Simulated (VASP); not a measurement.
# Si3N4 (Fd-3m) in VASP: a series of runs

Runs on Si3N4. Level: PBE. Tasks: relaxation of the atoms.

Everything below comes from runs of VASP 6.6.1. Logs are shortened: lines on timing, memory, paths and dates and some standing lists are left out, and cuts for length are marked.

## Step 1: The cell of the first run

It takes space group Fd-3m (No. 227, cubic). The conventional cell has a = 7.464 Å, b = 7.464 Å, c = 7.464 Å, α = 90.00°, β = 90.00°, γ = 90.00°. Within 2.4 Å of Si (site symmetry -3m) lie 6 N at 1.82 Å. Within 2.3 Å of Si (site symmetry -43m) lie 4 N at 1.71 Å. Within 2.3 Å of N (site symmetry 3m) lie 4 Si at 1.71 to 1.82 Å.

## Step 2: Relaxation of the atoms, PBE (7.43 Å³/atom)

Input file INCAR:

```
ALGO = Normal ; EDIFF = 1E-6
EDIFFG = -0.01 ; ENCUT = 520
GGA = PE ; IBRION = 2
ISIF = 2 ; ISMEAR = 0
LASPH = T ; LCHARG = F
LREAL = F ; LWAVE = F
NELM = 60 ; NSW = 50
PREC = Accurate ; SIGMA = 0.02
```

Input file KPOINTS:

```
k-points
0
Gamma
  6 6 6
```

Input file POSCAR:

```
Si3N4
1.0
    0.0000000000      3.7321506069      3.7321506069
    3.7321506069      0.0000000000      3.7321506069
    3.7321506069      3.7321506069      0.0000000000
Si N
6 8
Direct
    0.1250000000      0.1250000000      0.6250000000
    0.1250000000      0.6250000000      0.1250000000
    0.6250000000      0.1250000000      0.1250000000
    0.1250000000      0.1250000000      0.1250000000
    0.7500000000      0.7500000000      0.7500000000
    0.5000000000      0.5000000000      0.5000000000
    0.3680177750      0.3680177750      0.3680177750
    0.3540533249      0.8819822250      0.8819822250
    0.8819822250      0.8819822250      0.3540533249
    0.8819822250      0.3540533249      0.8819822250
    0.3680177750      0.3680177750      0.8959466751
    0.3680177750      0.8959466751      0.3680177750
    0.8819822250      0.8819822250      0.8819822250
    0.8959466751      0.3680177750      0.3680177750
```

Potentials or basis: VASP PAW PBE potentials, release 64 (Si, N).

Command:

```sh
$ cat potpaw_PBE.64/Si/POTCAR potpaw_PBE.64/N/POTCAR > POTCAR
$ mpirun -np 1 vasp_std > vasp.out
```

OUTCAR:

```text
EDIFF = 1E-6
   EDIFFG = -0.01
   ENCUT = 520
   GGA = PE
   IBRION = 2
   ISIF = 2
   ISMEAR = 0
   LASPH = T
   LREAL = F
   NELM = 60
   NSW = 50
   PREC = Accurate

 ion  position               nearest neighbor table
   1  0.125  0.125  0.625-   8 1.82  10 1.82  12 1.82  14 1.82  13 1.82   7 1.82   4 2.64   2 2.64
                             3 2.64   4 2.64   2 2.64   3 2.64   6 3.09   5 3.09   5 3.09   6 3.09
   2  0.125  0.625  0.125-   8 1.82   9 1.82  11 1.82  14 1.82  13 1.82   7 1.82   4 2.64   1 2.64
                             1 2.64   3 2.64   4 2.64   3 2.64   6 3.09   6 3.09   5 3.09   5 3.09
   3  0.625  0.125  0.125-   9 1.82  10 1.82  11 1.82  12 1.82   7 1.82  13 1.82   4 2.64   1 2.64
                             2 2.64   1 2.64   2 2.64   4 2.64   6 3.09   6 3.09   6 3.09   5 3.09
   4  0.125  0.125  0.125-   8 1.82   9 1.82  10 1.82  11 1.82  12 1.82  14 1.82   1 2.64   2 2.64
                             3 2.64   1 2.64   2 2.64   3 2.64   5 3.09   6 3.09   5 3.09   6 3.09
   5  0.750  0.750  0.750-  13 1.71   9 1.71  10 1.71   8 1.71   2 3.09   3 3.09   1 3.09   2 3.09
                             3 3.09   4 3.09   1 3.09   3 3.09   4 3.09   1 3.09   2 3.09   4 3.09
   6  0.500  0.500  0.500-   7 1.71  11 1.71  12 1.71  14 1.71   3 3.09   4 3.09   2 3.09   3 3.09
                             4 3.09   1 3.09   2 3.09   3 3.09   1 3.09   2 3.09   4 3.09   1 3.09
   7  0.368  0.368  0.368-   6 1.71   2 1.82   3 1.82   1 1.82
   8  0.354  0.882  0.882-   5 1.71   2 1.82   1 1.82   4 1.82
   9  0.882  0.882  0.354-   5 1.71   3 1.82   2 1.82   4 1.82
  10  0.882  0.354  0.882-   5 1.71   3 1.82   1 1.82   4 1.82
  11  0.368  0.368  0.896-   6 1.71   3 1.82   2 1.82   4 1.82
  12  0.368  0.896  0.368-   6 1.71   3 1.82   1 1.82   4 1.82
  13  0.882  0.882  0.882-   5 1.71   2 1.82   3 1.82   1 1.82
  14  0.896  0.368  0.368-   6 1.71   2 1.82   1 1.82   4 1.82

  LATTYP: Found a face centered cubic cell.
 ALAT       =     7.4643012138

  Lattice vectors:

 A1 = (   0.0000000000,   3.7321506069,   3.7321506069)
 A2 = (   3.7321506069,   0.0000000000,   3.7321506069)
 A3 = (   3.7321506069,   3.7321506069,   0.0000000000)

Analysis of symmetry for initial positions (statically):
=====================================================================
 Subroutine PRICEL returns:
 Original cell was already a primitive cell.

 Routine SETGRP: Setting up the symmetry group for a
 face centered cubic supercell.

 Subroutine GETGRP returns: Found 48 space group operations
 (whereof 24 operations were pure point group operations)
 out of a pool of 48 trial point group operations.

The static configuration has the point symmetry T_d .
 The point group associated with its full space group is O_h .

Analysis of symmetry for dynamics (positions and initial velocities):
=====================================================================
 Subroutine PRICEL returns:
 Original cell was already a primitive cell.

 Routine SETGRP: Setting up the symmetry group for a
 face centered cubic supercell.

 Subroutine GETGRP returns: Found 48 space group operations
 (whereof 24 operations were pure point group operations)
 out of a pool of 48 trial point group operations.

The dynamic configuration has the point symmetry T_d .
 The point group associated with its full space group is O_h .

 Subroutine INISYM returns: Found 48 space group operations
 (whereof 24 operations are pure point group operations),
 and found     1 'primitive' translations

----------------------------------------------------------------------------------------

                                     Primitive cell

  volume of cell :     103.9699

  direct lattice vectors                    reciprocal lattice vectors
     0.000000000  3.732150607  3.732150607    -0.133971014  0.133971014  0.133971014
     3.732150607  0.000000000  3.732150607     0.133971014 -0.133971014  0.133971014
     3.732150607  3.732150607  0.000000000     0.133971014  0.133971014 -0.133971014

  length of vectors
[... 45 lines left out ...]
   ISPIN  =      1    spin polarized calculation?
   LNONCOLLINEAR =      F non collinear calculations
   LSORBIT =      F    spin-orbit coupling
   LASPH  =      T    aspherical Exc in radial PAW
   ENCUT  =  520.0 eV  38.22 Ry    6.18 a.u.   9.81  9.81  9.81*2*pi/ulx,y,z
   NELM   =     60;   NELMIN=  2; NELMDL= -5     # of ELM steps
   EDIFF  = 0.1E-05   stopping-criterion for ELM
   LREAL  =      F    real-space projection
   EDIFFG = -.1E-01   stopping-criterion for IOM
   NSW    =     50    number of steps for IOM
   IBRION =      2    ionic relax: 0-MD 1-quasi-New 2-CG
   NFREE  =      1    steps in history (QN), initial steepest desc. (CG)
   ISIF   =      2    stress and relaxation
   ISYM   =      2    0-nonsym 1-usesym 2-fastsym
   POTIM  = 0.5000    time-step for ionic-motion
   TEBEG  =    0.0;   TEEND  =   0.0 temperature during run
   PSTRESS=    0.0 pullay stress
   NELECT =      64.0000    total number of electrons
   NUPDOWN=      -1.0000    fix difference up-down
   EMIN   =  10.00;   EMAX   =-10.00  energy-range for DOS
   EFERMI =   0.00;   METHOD = LEGACY
   ISMEAR =     0;   SIGMA  =   0.02  broadening in eV -4-tet -1-fermi 0-gaus
   EFERMI_NEDOS =   21; number of points for ismear=-14 and -15
   IALGO  =     38    algorithm
   IMIX   =      4    mixing-type and parameters
     AMIX     =   0.40;   BMIX     =  1.00
     AMIX_MAG =   1.60;   BMIX_MAG =  1.00
  volume/ion in A,a.u.               =       7.43        50.12
  Fermi-wavevector in a.u.,A,eV,Ry     =   1.392619  2.631668 26.386973  1.939388
  Thomas-Fermi vector in A             =   2.516344
   LORBIT       =      0    0 simple, 1 ext, 2 COOP (PROOUT), +10 PAW based schemes
   GGA     = PE    functional components
   LHFCALC =     F    Hartree Fock is set to
   AEXX    =    0.0000 exact exchange contribution
   IVDW    =     0    specifies the selected vdW correction
   LEPSILON=     F    determine dielectric tensor
   LRPA    =     F    only Hartree local field effects (RPA)
 conjugate gradient relaxation of ions
 non-spin polarized calculation
 Gauss-broadening in eV      SIGMA  =   0.02
  energy-cutoff  :      520.00
  volume of cell :      103.97
 maximum number of plane-waves:      2822
   NGX = 19   NGY = 19   NGZ = 19

--------------------------------------- Ionic step        1  -------------------------------------------

 number of electron      63.9999990 magnetization

 Free energy of the ion-electron system (eV)
  ---------------------------------------------------
  ext. energy  EPLUGINS =         0.00000000
  ---------------------------------------------------
  free energy    TOTEN  =      -110.55201616 eV

  energy without entropy =     -110.55201616  energy(sigma->0) =     -110.55201616

------------------------ aborting loop because EDIFF is reached ----------------------------------------

  FORCE on cell =-STRESS in cart. coord.  units (eV):
  Direction    XX          YY          ZZ          XY          YZ          ZX
  --------------------------------------------------------------------------------------
  -------------------------------------------------------------------------------------
  Total       31.5424550     31.5424550     31.5424550     -0.0000000     -0.0000000      0.0000000
  in kB      486.0697524    486.0697524    486.0697524     -0.0000000     -0.0000000      0.0000000
  external PRESSURE =     486.0697524 kB  Pullay stress =       0.0000000 kB
[... 81 lines left out ...]
  energy  without entropy=     -110.5488210107  energy(sigma->0) =     -110.54882101

--------------------------------------- Ionic step        3  -------------------------------------------

 number of electron      63.9999990 magnetization

 Free energy of the ion-electron system (eV)
  ---------------------------------------------------
  ext. energy  EPLUGINS =         0.00000000
  ---------------------------------------------------
  free energy    TOTEN  =      -110.55298203 eV

  energy without entropy =     -110.55298203  energy(sigma->0) =     -110.55298203

 E-fermi :  11.0102     XC(G=0): -12.8400

 val. band max:       10.8631620965   @ k =   0.0000   0.0000   0.0000
 cond. band min:      14.7098045078   @ k =   0.0000   0.0000   0.0000
 fundamental gap:      3.8466424113
 Fermi energy:        11.0102375693

 k-point     1 :       0.0000    0.0000    0.0000
  band No.  band energies     occupation
      1      -9.2153      2.00000
      2      -5.4292      2.00000
      3      -4.4234      2.00000
      4      -4.4234      2.00000
      5      -4.4234      2.00000
      6      -3.2430      2.00000
[... 718 lines left out ...]
  FREE ENERGIE OF THE ION-ELECTRON SYSTEM (eV)
  ---------------------------------------------------
  free  energy   TOTEN  =      -110.5529820346 eV

  energy  without entropy=     -110.5529820346  energy(sigma->0) =     -110.55298203

 reached required accuracy - stopping structural energy minimisation
```

It took 2.1 min on 1 thread of Intel Xeon Platinum 8259CL at 2.50GHz (Skylake/Cascade Lake), shared host; peak memory 0.25 GiB.

What came out:

```
Free energy               : -110.5530 eV
Energy gained by relaxing : 0.1 meV/atom
Ionic steps               : 3
Pressure after relaxing   : 48.5 GPa
Band gap on the k mesh    : 3.85 eV
```

Step by step:
```
step  energy change (eV)  largest force (eV/Å)  pressure (GPa)
   1              0.0000                0.1242           48.61
   2              0.0032                0.2575           48.37
   3             -0.0010                0.0000           48.52
```

Final structure:
```yaml
crystal:
  lattice:
    - [0.00000, 3.73215, 3.73215]
    - [3.73215, 0.00000, 3.73215]
    - [3.73215, 3.73215, 0.00000]
  atoms:
    - { symbol: Si, position: [0.12500, 0.12500, 0.62500] }
    - { symbol: Si, position: [0.12500, 0.62500, 0.12500] }
    - { symbol: Si, position: [0.62500, 0.12500, 0.12500] }
    - { symbol: Si, position: [0.12500, 0.12500, 0.12500] }
    - { symbol: Si, position: [0.75000, 0.75000, 0.75000] }
    - { symbol: Si, position: [0.50000, 0.50000, 0.50000] }
    - { symbol: N, position: [0.36817, 0.36817, 0.36817] }
    - { symbol: N, position: [0.35451, 0.88183, 0.88183] }
    - { symbol: N, position: [0.88183, 0.88183, 0.35451] }
    - { symbol: N, position: [0.88183, 0.35451, 0.88183] }
    - { symbol: N, position: [0.36817, 0.36817, 0.89549] }
    - { symbol: N, position: [0.36817, 0.89549, 0.36817] }
    - { symbol: N, position: [0.88183, 0.88183, 0.88183] }
    - { symbol: N, position: [0.89549, 0.36817, 0.36817] }
```

## Step 3: Relaxation of the atoms, PBE (8.19 Å³/atom)

This run uses another cell than the first one, of 8.19 Å³/atom.

Input file INCAR:

```
SYSTEM = Si3N4
PREC     = Accurate       ! precision mode
ENCUT    = 520            ! plane-wave cutoff, eV
EDIFF    = 1E-7           ! SCF threshold, eV
ISMEAR   = 0              ! smearing method
SIGMA    = 0.02           ! smearing width, eV
LREAL    = .FALSE.        ! projectors in reciprocal space
LASPH    = .TRUE.         ! aspherical terms in the spheres
NELM     = 80             ! most SCF steps
ALGO     = Normal         ! electronic algorithm
ISIF     = 2              ! what is computed and relaxed
LWAVE    = .FALSE.        ! write WAVECAR
LCHARG   = .FALSE.        ! write CHGCAR
GGA      = PE             ! functional
IBRION   = 2              ! ionic algorithm
NSW      = 50             ! ionic steps
EDIFFG   = -0.01          ! ionic threshold
```

Input file KPOINTS:

```
regular mesh
0
G
  6 6 6
  0 0 0
```

Input file POSCAR:

```
Si3N4
1.0
    0.0000000000      3.8552763571      3.8552763571
    3.8552763571      0.0000000000      3.8552763571
    3.8552763571      3.8552763571      0.0000000000
Si N
6 8
Direct
    0.1250000000      0.1250000000      0.6250000000
    0.1250000000      0.6250000000      0.1250000000
    0.6250000000      0.1250000000      0.1250000000
    0.1250000000      0.1250000000      0.1250000000
    0.7500000000      0.7500000000      0.7500000000
    0.5000000000      0.5000000000      0.5000000000
    0.3675422916      0.3675422916      0.3675422916
    0.3526268749      0.8824577084      0.8824577084
    0.8824577084      0.8824577084      0.3526268749
    0.8824577084      0.3526268749      0.8824577084
    0.3675422916      0.3675422916      0.8973731251
    0.3675422916      0.8973731251      0.3675422916
    0.8824577084      0.8824577084      0.8824577084
    0.8973731251      0.3675422916      0.3675422916
```

Potentials or basis: VASP PAW PBE potentials, release 64 (Si, N).

Command:

```sh
$ cat potpaw_PBE.64/Si/POTCAR potpaw_PBE.64/N/POTCAR > POTCAR
$ mpirun -np 1 vasp_std > vasp.out
```

It took 2.5 min on 1 thread of Intel Xeon 8481C, shared host; peak memory 0.28 GiB.

Results (log left out):

```
Free energy               : -112.3825 eV
Energy gained by relaxing : 0.1 meV/atom
Ionic steps               : 3
Pressure after relaxing   : 9.3 GPa
Band gap on the k mesh    : 3.45 eV (least direct gap 3.48 eV)
```

Step by step:
| step | energy change (eV) | largest force (eV/Å) | pressure (GPa) |
| --- | --- | --- | --- |
| 1 | 0.0000 | 0.1180 | 9.41 |
| 2 | 0.0010 | 0.1613 | 9.19 |
| 3 | -0.0011 | 0.0001 | 9.31 |

Final structure:
```cif
data_structure
_symmetry_space_group_name_H-M 'P 1'
_symmetry_Int_Tables_number 1
_cell_length_a 5.4522
_cell_length_b 5.4522
_cell_length_c 5.4522
_cell_angle_alpha 60.000
_cell_angle_beta 60.000
_cell_angle_gamma 60.000
_cell_volume 114.60
loop_
_atom_site_label
_atom_site_type_symbol
_atom_site_fract_x
_atom_site_fract_y
_atom_site_fract_z
_atom_site_occupancy
Si1 Si 0.12500 0.12500 0.62500 1
Si2 Si 0.12500 0.62500 0.12500 1
Si3 Si 0.62500 0.12500 0.12500 1
Si4 Si 0.12500 0.12500 0.12500 1
Si5 Si 0.75000 0.75000 0.75000 1
Si6 Si 0.50000 0.50000 0.50000 1
N1 N 0.36772 0.36772 0.36772 1
N2 N 0.35317 0.88228 0.88228 1
N3 N 0.88228 0.88228 0.35317 1
N4 N 0.88228 0.35317 0.88228 1
N5 N 0.36772 0.36772 0.89683 1
N6 N 0.36772 0.89683 0.36772 1
N7 N 0.88228 0.88228 0.88228 1
N8 N 0.89683 0.36772 0.36772 1
```

Levels at points of the mesh, in eV from the valence-band top:
```tsv
k point	band 28	band 29	band 30	band 31	band 32	band 33	band 34	band 35	band 36	band 37
(0.00, 0.00, 0.00)	-0.18	-0.18	-0.03	-0.03	-0.03	3.45	3.45	3.45	5.08	6.36
(0.50, 0.00, 0.00)	-0.86	-0.48	-0.48	-0.36	-0.36	5.06	5.85	5.85	6.48	6.95
(0.50, 0.50, 0.00)	-1.71	-1.14	-1.14	-0.46	-0.46	6.78	6.78	7.09	7.09	7.99
```

A k mesh can miss the band edges.

## Step 4: Relaxation of the atoms, PBE (7.68 Å³/atom)

This run uses another cell than the first one, of 7.68 Å³/atom.

Input file INCAR:

```
SYSTEM = Si3N4
ALGO = Normal ; EDIFF = 1E-6
EDIFFG = -0.01 ; ENCUT = 520
GGA = PE ; IBRION = 2
ISIF = 2 ; ISMEAR = 0
LASPH = .TRUE. ; LCHARG = .FALSE.
LREAL = .FALSE. ; LWAVE = .FALSE.
NELM = 80 ; NSW = 50
PREC = Accurate ; SIGMA = 0.02
```

Input file KPOINTS:

```
k-points
0
G
  6 6 6
  0 0 0
```

Input file POSCAR:

```
Si3N4
1.0
    0.0000000000      3.7740883936      3.7740883936
    3.7740883936      0.0000000000      3.7740883936
    3.7740883936      3.7740883936      0.0000000000
Si N
6 8
Direct
    0.1250000000      0.1250000000      0.6250000000
    0.1250000000      0.6250000000      0.1250000000
    0.6250000000      0.1250000000      0.1250000000
    0.1250000000      0.1250000000      0.1250000000
    0.7500000000      0.7500000000      0.7500000000
    0.5000000000      0.5000000000      0.5000000000
    0.3678690355      0.3678690355      0.3678690355
    0.3536071066      0.8821309645      0.8821309645
    0.8821309645      0.8821309645      0.3536071066
    0.8821309645      0.3536071066      0.8821309645
    0.3678690355      0.3678690355      0.8963928934
    0.3678690355      0.8963928934      0.3678690355
    0.8821309645      0.8821309645      0.8821309645
    0.8963928934      0.3678690355      0.3678690355
```

Command:

```sh
$ cat potpaw_PBE.64/Si/POTCAR potpaw_PBE.64/N/POTCAR > POTCAR
$ mpirun -np 1 vasp_std > vasp.out
```

It took 2.9 min on 1 thread of Intel Xeon 8481C, shared host; peak memory 0.26 GiB.

Results (log left out):

```yaml
Free_energy: -111.4585 eV
Energy_gained_by_relaxing: 0.1 meV/atom
Ionic_steps: 3
Pressure_after_relaxing: 33.4 GPa
Band_gap_on_the_k_mesh: 3.71 eV (least direct gap 3.72 eV)
```

The path:
```tsv
step	energy change (eV)	largest force (eV/Å)	pressure (GPa)
1	0.0000	0.1224	33.46
2	0.0024	0.2221	33.23
3	-0.0010	0.0001	33.37
```

Final structure:
```yaml
crystal:
  lattice:
    - [0.00000, 3.77409, 3.77409]
    - [3.77409, 0.00000, 3.77409]
    - [3.77409, 3.77409, 0.00000]
  atoms:
    - { symbol: Si, position: [0.12500, 0.12500, 0.62500] }
    - { symbol: Si, position: [0.12500, 0.62500, 0.12500] }
    - { symbol: Si, position: [0.62500, 0.12500, 0.12500] }
    - { symbol: Si, position: [0.12500, 0.12500, 0.12500] }
    - { symbol: Si, position: [0.75000, 0.75000, 0.75000] }
    - { symbol: Si, position: [0.50000, 0.50000, 0.50000] }
    - { symbol: N, position: [0.36803, 0.36803, 0.36803] }
    - { symbol: N, position: [0.35409, 0.88197, 0.88197] }
    - { symbol: N, position: [0.88197, 0.88197, 0.35409] }
    - { symbol: N, position: [0.88197, 0.35409, 0.88197] }
    - { symbol: N, position: [0.36803, 0.36803, 0.89591] }
    - { symbol: N, position: [0.36803, 0.89591, 0.36803] }
    - { symbol: N, position: [0.88197, 0.88197, 0.88197] }
    - { symbol: N, position: [0.89591, 0.36803, 0.36803] }
```

Levels at points of the mesh, in eV from the valence-band top:
| k point | band 28 | band 29 | band 30 | band 31 | band 32 | band 33 | band 34 | band 35 | band 36 | band 37 |
| --- | --- | --- | --- | --- | --- | --- | --- | --- | --- | --- |
| (0.00, 0.00, 0.00) | -0.24 | -0.24 | -0.01 | -0.01 | -0.01 | 3.71 | 3.71 | 3.71 | 5.43 | 7.24 |
| (0.50, 0.00, 0.00) | -0.98 | -0.49 | -0.49 | -0.43 | -0.43 | 5.33 | 6.05 | 6.05 | 7.02 | 7.38 |
| (0.50, 0.50, 0.00) | -1.81 | -1.21 | -1.21 | -0.55 | -0.55 | 7.08 | 7.08 | 7.40 | 7.40 | 8.56 |

## Step 5: The runs side by side

```csv
cell,gap on the mesh (eV),pressure (GPa)
"atoms relaxed from a = 5.278 Å, angles 60.0°, 14 atoms, atomic positions A",3.85,48.5
"atoms relaxed from a = 5.452 Å, angles 60.0°, 14 atoms, atomic positions B",3.45,9.3
"atoms relaxed from a = 5.337 Å, angles 60.0°, 14 atoms, atomic positions C",3.71,33.4
```

Alike in all rows: task relaxation of the atoms; level PBE; potentials or basis VASP PAW PBE potentials, release 64 (Si, N); no spin polarisation; k mesh 6 × 6 × 6; cutoff (eV) 520; smearing gaussian 0.02 eV.

Total energies depend on the potentials used, so only differences within one code and one set of settings carry meaning.
